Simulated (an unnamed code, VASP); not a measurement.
# Two plane-wave programs on GaF

```
Ga F
1.0
     2.88766    0.00000    0.00000
     0.00000    2.88766    0.00000
     0.00000    0.00000    3.91613
Ga F
1 1
Direct
  0.00000 0.00000 0.00000
  0.50000 0.50000 0.50000
```

Alike in both runs: functional HF; k mesh 5 × 5 × 4; occupations fermi-dirac, width 0.05 eV; no spin polarisation.

```csv
,VASP,unnamed code
version,VASP 6.6.1,unnamed code
potentials or method,"VASP PAW PBE potentials, release 64 (Ga_d, F)",unnamed-code PAW
plane-wave cutoff (eV),520,420
valence electrons in the cell,20,20
task,single point,band structure
```

```csv
,VASP,unnamed code,unnamed code less VASP
gap on the k mesh at the Fermi level (eV),6.58,6.43,-0.150
pressure (GPa),1.6,2.1,+0.48
"traceless stress, the component that is largest in VASP (GPa)",-12.87,-13.34,-0.476
```

VASP's potentials were made for PBE, not for HF. With one functional, cell and mesh, what is left measures potentials, basis and numerics.

The k mesh is coarse, so the values compare programs but aren't converged.

Time and hardware:

|  | VASP | unnamed code |
| --- | --- | --- |
| wall time | not given | 27 s |
| run on | 1 core | 2 threads |
| processor | virtual AMD Turin | AMD EPYC 7R13 (Zen 3) |
| GPUs | none | 1 NVIDIA H100 GPU |
| launch command | `mpirun -np 1 vasp_std > vasp.out` | not recorded |

Each run was timed once on a shared host, so it is rough. A time includes anything else that the run computed. The unnamed code was a development build.
